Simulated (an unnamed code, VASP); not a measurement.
Two plane-wave programs on RuC5

File INCAR:

```
SYSTEM = RuC5
  PREC = Accurate
  ENCUT = 600
  EDIFF = 1E-6
  ISMEAR = 0
  SIGMA = 0.1
  LREAL = .False.
  LASPH = .True.
  NELM = 80
  ALGO = Normal
  ISIF = 3
  LWAVE = .False.
  LCHARG = .False.
  GGA = PE
  IBRION = 2
  NSW = 90
  EDIFFG = -0.04
```

Contents of KPOINTS:

```
Automatic mesh
0
Gamma
  6 6 4
  0 0 0
```

File POSCAR:

```
RuC5
1.0
    4.8045398800      0.0000000000      0.0000000000
   -2.4022699400      4.1608535900      0.0000000000
    0.0000000000      0.0000000000      4.6494888900
Ru C
1 5
Direct
    0.0000000000      0.0000000000      0.0000000000
    0.5000000000      0.0000000000      0.0000000000
    0.0000000000      0.5000000000      0.0000000000
    0.5000000000      0.5000000000      0.0000000000
    0.3333333300      0.6666666700      0.0000000000
    0.6666666700      0.3333333300      0.0000000000
```

Input for the unnamed code:

```yaml
crystal:
  lattice:
    - [4.80453988, 0.0, 0.0]
    - [-2.40226994, 4.16085359, 0.0]
    - [0.0, 0.0, 4.64948889]
  atoms:
    - { symbol: Ru, position: [0.0, 0.0, 0.0] }
    - { symbol: C, position: [0.5, 0.0, 0.0] }
    - { symbol: C, position: [0.0, 0.5, 0.0] }
    - { symbol: C, position: [0.5, 0.5, 0.0] }
    - { symbol: C, position: [0.33333333, 0.66666667, 0.0] }
    - { symbol: C, position: [0.66666667, 0.33333333, 0.0] }
basis:
  ecutwfc: 420
kpoints:
  mp_grid: { grid: [6, 6, 4] }
hamiltonian:
  xc: pbe
scf:
  occupations: { method: gaussian, width: 0.1 }
  lower_state_search: "off"
output:
  forces: true
  stress: true
  eigenvalues: true
relax:
  adjacent_minimum: "off"
  f_tol: 0.04
  max_steps: 70
  cell: { stress_tol: 0.4 }
```

Alike in both runs: task relaxation of cell and atoms; functional PBE; k mesh 6 × 6 × 4; occupations gaussian, width 0.1 eV; no spin polarisation.

|  | VASP | unnamed code |
| --- | --- | --- |
| version | VASP 6.6.1 | unnamed code |
| potentials or method | VASP PAW PBE potentials, release 64 (Ru_pv, C), cutoff 600 eV | scalar-relativistic, plane waves, PAW |
| valence electrons in the cell | 34 | 36 |

VASP gave:

```
gap on the k mesh at the Fermi level, each at its own relaxed structure (eV) : none
relaxed volume (Å³/atom)                                                     : 9.24
relaxed cell length with the largest relative difference (Å)                 : 4.805
```

Problem. What did the unnamed code give for the same quantities?

Solution. gap on the k mesh at the Fermi level, each at its own relaxed structure (eV): none; relaxed volume (Å³/atom): 9.25; relaxed cell length with the largest relative difference (Å): 4.808.

A gap of «none» marks a metal or a gap that the smearing closes. VASP's potentials hold 34 valence electrons a cell and the unnamed code's 36, so a difference there can come from the potentials and not from the codes.

Noted on VASP's run: the volume moved by over 15 %.

Time and hardware:

|  | unnamed code | VASP |
| --- | --- | --- |
| wall time | 21 s | not given |
| run on | 1 thread | 1 core |
| processor | Intel Xeon 6975P-C (Granite Rapids) | Intel Xeon 6975P-C (Granite Rapids) |
| launch command | `dft run input.yaml --threads 1 --pin off --max-ram 2560MiB --backend cpu --events-out ev --progress --plain --runs-dir out` | `mpirun -np 1 vasp_std > vasp.out` |

Each run was timed once on a host shared with other jobs, which can slow it. The unnamed code's time covers its whole relaxation, of 15 steps. The unnamed code was a development build.
